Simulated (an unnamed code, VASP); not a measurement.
## Two plane-wave programs on CoPtO2

Contents of INCAR:

```
  PREC = Accurate
  ENCUT = 520
  EDIFF = 1E-6
  ISMEAR = 0
  SIGMA = 0.15
  LREAL = F
  LASPH = T
  NELM = 60
  ALGO = Normal
  ISIF = 2
  LWAVE = F
  LCHARG = F
  GGA = PS
  NBANDS = 24
```

KPOINTS

```
regular mesh
0
Gamma
  18 18 18
```

Contents of POSCAR:

```
CoPtO2
1.0
    1.4261679347      0.8233984410      6.0758393641
   -1.4261679347      0.8233984410      6.0758393641
    0.0000000000     -1.6467968820      6.0758393641
Co Pt O
1 1 2
Direct
    0.5000000000      0.5000000000      0.5000000000
    0.0000000000      0.0000000000      0.0000000000
    0.8877632707      0.8877632707      0.8877632707
    0.1122367293      0.1122367293      0.1122367293
```

Input for the unnamed code:

```yaml
crystal:
  lattice:
    - [1.4261679347, 0.823398441, 6.0758393641]
    - [-1.4261679347, 0.823398441, 6.0758393641]
    - [0.0, -1.646796882, 6.0758393641]
  atoms:
    - { symbol: Co, position: [0.5, 0.5, 0.5] }
    - { symbol: Pt, position: [0.0, 0.0, 0.0] }
    - { symbol: O, position: [0.8877632707, 0.8877632707, 0.8877632707] }
    - { symbol: O, position: [0.1122367293, 0.1122367293, 0.1122367293] }
basis:
  ecutwfc: 420
kpoints:
  mp_grid: { grid: [18, 18, 18] }
hamiltonian:
  xc: pbesol
scf:
  occupations: { method: gaussian, width: 0.15 }
output:
  forces: true
  stress: true
  eigenvalues: true
```

Change from the starting cell: strain +0.015 along x and y, +0.030 along z, atoms carried along.

Alike in both runs: task single point; functional PBEsol; k mesh 18 × 18 × 18; occupations gaussian, width 0.15 eV; no spin polarisation.

|  | VASP | unnamed code |
| --- | --- | --- |
| version | VASP 6.6.1 | unnamed code |
| potentials or method | VASP PAW PBE potentials, release 64 (Co, Pt, O) | scalar-relativistic, plane waves, PAW |
| plane-wave cutoff (eV) | 520 | 420 |
| valence electrons in the cell | 31 | 47 |

```tsv
	VASP	unnamed code	unnamed code less VASP
gap on the k mesh at the Fermi level (eV)	none	none	-
pressure (GPa)	-14.7	-14.7	-0.01
traceless stress, the component that is largest in VASP (GPa)	-5.99	-6.35	-0.360
rms of the force components (eV/Å)	0.005	0.002	-0.0033
```

VASP's potentials were made for PBE, not for PBEsol. Atom by atom the forces differ by 0.003 eV/Å (rms over components). A gap of «none» marks a metal or a gap that the smearing closes. The functional is the same, so the differences come from potentials, cutoffs and numerics. VASP's potentials hold 31 valence electrons a cell and the unnamed code's 47, so a difference there can come from the potentials and not from the codes.

Spin-orbit coupling is off throughout.

Run times:

|  | unnamed code | VASP |
| --- | --- | --- |
| wall time | 8.8 s | not given |
| run on | 2 threads | 1 core |
| processor | Intel Xeon 6975P-C (Granite Rapids) | Intel Xeon 6975P-C (Granite Rapids) |
| launch command | `dft run input.yaml --threads 2 --pin off --max-ram 5120MiB --backend cpu --events-out ev --progress --plain --runs-dir out` | `mpirun -np 1 vasp_std > vasp.out` |

Each time is that of a single run on a host shared with other jobs, which can slow it. A run may also have computed things that aren't shown. The unnamed code was a development build.
